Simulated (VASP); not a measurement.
Wanted: the native input for a VASP 6.6.1 run.

```yaml
Task: single point
Functional: PBE
Potentials_or_basis: VASP PAW PBE potentials, release 64 (Mo_sv, C)
Cutoff: 600 eV
k_mesh: 9 × 9 × 4
Occupations: gaussian, width 0.1 eV
Spin: no spin polarisation
Dipole_correction: no
Further_INCAR_settings: ALGO = Normal; EDIFF = 1e-06; NBANDS = 18
```

The structure of MoC2 lies in POSCAR:

```
MoC2
1.0
    2.5132424777      0.0000000000      0.0000000000
   -1.2566212389      2.1765318316      0.0000000000
    0.0000000000      0.0000000000      9.1425211978
Mo C
1 2
Direct
    0.0000000000      0.0000000000      0.5000000000
    0.3333333333      0.6666666667      0.0000000000
    0.6666666667      0.3333333333      0.0000000000
```

The input as run:

INCAR

```
ALGO = Normal ; EDIFF = 1E-6
ENCUT = 600 ; GGA = PE
GGA_COMPAT = False ; ISIF = 2
ISMEAR = 0 ; LASPH = True
LCHARG = False ; LREAL = False
LWAVE = False ; NBANDS = 18
NELM = 120 ; PREC = Accurate
SIGMA = 0.1
```

KPOINTS

```
k-points
0
Gamma
  9 9 4
```

Potentials or basis: VASP PAW PBE potentials, release 64 (Mo_sv, C).

The run is started by

```console
$ cat potpaw_PBE.64/Mo_sv/POTCAR potpaw_PBE.64/C/POTCAR > POTCAR
$ mpirun -np 1 vasp_std > vasp.out
```

Results of the run:

| Property | Result |
| --- | --- |
| Pressure | 0.2 GPa |
| Band gap on the k mesh | zero (bands 11 and 12 overlap by 2.29 eV) |

Wall time 34 s on 1 thread of Intel Xeon 8481C, with other jobs on the host, peak memory 0.2 GiB.
